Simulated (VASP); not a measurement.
Wanted: the native input for a VASP 6.6.1 run.

```yaml
Task: single point
Functional: PBE
Potentials_or_basis: VASP PAW PBE potentials, release 64 (Hf_pv, Al, N)
Cutoff: 520 eV
k_mesh: 12 × 12 × 12
Occupations: gaussian, width 0.1 eV
Spin: no spin polarisation
Dipole_correction: no
Further_INCAR_settings: ALGO = Normal; EDIFF = 1e-07; NBANDS = 36
```

The structure of Hf3AlN4 lies in POSCAR:

```
Hf3AlN4
1.0
   -2.2420224844      2.2420224844      4.4414427011
    2.2420224844     -2.2420224844      4.4414427011
    2.2420224844      2.2420224844     -4.4414427011
Hf Al N
3 1 4
Direct
    0.7500000000      0.2500000000      0.5000000000
    0.2500000000      0.7500000000      0.5000000000
    0.5000000000      0.5000000000      0.0000000000
    0.0000000000      0.0000000000      0.0000000000
    0.5000000000      0.0000000000      0.5000000000
    0.0000000000      0.5000000000      0.5000000000
    0.2271156181      0.2271156181      0.0000000000
    0.7728843819      0.7728843819      0.0000000000
```

The input as run:

INCAR

```
SYSTEM = Hf3AlN4
ALGO     = Normal         ! electronic algorithm
EDIFF    = 1E-7           ! SCF threshold, eV
ENCUT    = 520            ! plane-wave cutoff, eV
GGA      = PE             ! functional
ISIF     = 2              ! what is computed and relaxed
ISMEAR   = 0              ! smearing method
LASPH    = .True.         ! aspherical terms in the spheres
LCHARG   = .True.         ! write CHGCAR
LELF     = .True.         ! ELF
LREAL    = .False.        ! projectors in reciprocal space
LVHAR    = .True.       
LWAVE    = .False.        ! write WAVECAR
NBANDS   = 36             ! bands
NELM     = 80             ! most SCF steps
PREC     = Accurate       ! precision mode
SIGMA    = 0.1            ! smearing width, eV
```

KPOINTS

```
k-points
0
Gamma
  12 12 12
  0 0 0
```

Potentials or basis: VASP PAW PBE potentials, release 64 (Hf_pv, Al, N).

The run is started by

```console
$ cat potpaw_PBE.64/Hf_pv/POTCAR potpaw_PBE.64/Al/POTCAR potpaw_PBE.64/N/POTCAR > POTCAR
$ mpirun -np 1 vasp_std > vasp.out
```

It gave:

* Pressure: -1.9 GPa
* Largest force: 0.083 eV/Å
* Band gap on the k mesh: zero (an odd number of electrons rules out a gap without spin polarisation)

Caveat: spin-orbit coupling is left out, which moves the levels of the heavy elements; an odd number of electrons without spin polarisation forces a metal; a magnetic or distorted state may lie lower.

It took 6.3 min on 1 thread of Intel(R) Xeon(R) 6975P-C (Granite Rapids), on a shared host, peak memory 0.54 GiB.
